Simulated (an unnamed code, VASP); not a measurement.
## Two plane-wave programs on PbO2

```
Pb O
1.0
    -2.11216    2.11216    5.37402
     2.11216   -2.11216    5.37402
     2.11216    2.11216   -5.37402
Pb O
2 4
Direct
  0.00000 0.00000 0.00000
  0.75000 0.25000 0.50000
  0.95206 0.45206 0.50000
  0.20206 0.20206 0.00000
  0.54794 0.04794 0.50000
  0.79794 0.79794 0.00000
```

Alike in both runs: functional r2SCAN; k mesh 8 × 8 × 8; occupations gaussian, width 0.1 eV; no spin polarisation.

The unnamed code relaxed the structure, and its values are those at the end. VASP's run is a single point on that final structure, the one shown.

|  | VASP | unnamed code |
| --- | --- | --- |
| version | VASP 6.6.1 | unnamed code |
| potentials or method | VASP PAW PBE potentials, release 64 (Pb_d, O) | scalar-relativistic, plane waves, PAW |
| plane-wave cutoff (eV) | 520 | 500 |
| valence electrons in the cell | 52 | 52 |

```csv
,VASP,unnamed code,unnamed code less VASP
pressure (GPa),1.0,0.2,-0.82
rms of the force components (eV/Å),0.018,0.000,-0.0176
```

VASP's potentials were made for PBE, not for r2SCAN.

Neither program's run includes spin-orbit coupling.

How long it took:

- unnamed code: 190 s of wall time on 1 thread of an AMD EPYC 7R43 (Zen 3), started by `dft run input.yaml --threads 1 --pin off --max-ram 2560MiB --backend cpu --events-out ev --progress --plain --runs-dir out`.

Each time is that of a single run on a host shared with other jobs, which can slow it. The unnamed code's time covers its whole relaxation, of 10 steps. The unnamed code was a development build. These times show the scale of the cost.
